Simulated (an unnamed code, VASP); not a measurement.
**LuAlN2 in VASP and in the unnamed code**

```
Al Lu N
1.0
     1.57002    0.90645    5.06199
    -1.57002    0.90645    5.06199
     0.00000   -1.81290    5.06199
Al Lu N
1 1 2
Direct
  0.00000 0.00000 0.00000
  0.50000 0.50000 0.50000
  0.25952 0.25952 0.25952
  0.74048 0.74048 0.74048
```

Alike in both runs: task single point; functional PBE; k mesh 10 × 10 × 10; no spin polarisation.

```csv
,VASP,unnamed code
version,VASP 6.6.1,unnamed code
potentials or method,"VASP PAW PBE potentials, release 64 (Al, Lu, N_h)","plane waves, PAW"
plane-wave cutoff (eV),1330,420
occupations,"gaussian, width 0.01 eV",fixed
valence electrons in the cell,38,38
```

```csv
,VASP,unnamed code,unnamed code less VASP
gap on the k mesh at the Fermi level (eV),0.62,0.62,+0.002
pressure (GPa),4.9,4.2,-0.60
"traceless stress, the component that is largest in VASP (GPa)",-0.68,-0.62,+0.062
rms of the force components (eV/Å),0.050,0.020,-0.0309
```

Atom by atom the forces differ by 0.031 eV/Å (rms over components).

Spin-orbit coupling is off throughout.

How long it took:

|  | VASP | unnamed code |
| --- | --- | --- |
| wall time | not given | 3.4 s |
| run on | 1 core | 2 threads |
| processor | Intel Xeon 6975P-C (Granite Rapids) | Arm Neoverse V2 |
| launch command | `mpirun -np 1 vasp_std > vasp.out` | `dft run input.yaml --threads 2 --pin off --max-ram 2764MiB --backend cpu --events-out ev --progress --plain --runs-dir out` |

Each run was timed once on a host shared with other jobs, which can slow it. A time includes anything else that the run computed. The unnamed code was a development build. These times show the scale of the cost.
